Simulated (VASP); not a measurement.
Set up this calculation in VASP 6.6.1, as the native input.

| Item | Value |
| --- | --- |
| Task | relaxation of cell and atoms |
| Functional | PBE |
| Potentials or basis | VASP PAW PBE potentials, release 64 (In_d, Sb) |
| Cutoff | 500 eV |
| k mesh | 10 × 10 × 10 |
| Occupations | gaussian, width 0.1 eV |
| Spin | no spin polarisation |
| Dipole correction | no |
| Second try | crashed |
| Further INCAR settings | ALGO = All; EDIFF = 1e-07; IBRION = 2; EDIFFG = -0.005; NSW = 100; ISIF = 3 |

The structure of InSb3 lies in POSCAR:

```
InSb3
1.0
    4.8063670000      0.0000000000      0.0000000000
    0.0000000000      4.8063670000      0.0000000000
    0.0000000000      0.0000000000      4.8063670000
In Sb
1 3
Direct
    0.0000000000      0.0000000000      0.0000000000
    0.5000000000      0.0000000000      0.5000000000
    0.0000000000      0.5000000000      0.5000000000
    0.5000000000      0.5000000000      0.0000000000
```

These files were run (other wordings do the same):

INCAR

```
PREC = Accurate ; ENCUT = 500
EDIFF = 1E-7 ; ISMEAR = 0
SIGMA = 0.1 ; LREAL = False
LASPH = True ; NELM = 300
ALGO = All ; ISIF = 3
LWAVE = False ; LCHARG = False
GGA = PE ; IBRION = 2
NSW = 100 ; EDIFFG = -0.005
GGA_COMPAT = False ; NELMIN = 4
ISEARCH = 1 ; KPAR = 4
```

KPOINTS

```
Automatic mesh
0
Gamma
  10 10 10
```

Potentials or basis: VASP PAW PBE potentials, release 64 (In_d, Sb).

The run is started by

```bash
$ cat potpaw_PBE.64/In_d/POTCAR potpaw_PBE.64/Sb/POTCAR > POTCAR
$ mpirun -np 4 vasp_std > vasp.out
```

It gave:

```json
{"Relaxed volume": "27.84 Å³/atom", "Relaxed cell": "a = 4.811 Å, b = 4.811 Å, c = 4.811 Å, α = 90.00°, β = 90.00°, γ = 90.00°", "Space group after relaxing (to 0.1 Å)": "Pm-3m (No. 221)", "Energy gained by relaxing": "0.0 meV/atom", "Ionic steps": "3", "Pressure after relaxing": "0.0 GPa", "Band gap on the k mesh": "zero (bands 14 and 15 overlap by 4.57 eV)"}
```

Caveat: spin-orbit coupling is left out, which moves the levels of the heavy elements.

It took 66 s on 4 MPI ranks on Intel(R) Xeon(R) Platinum 8488C (Sapphire Rapids), with other jobs on the host, peak memory 0.35 GiB a rank.
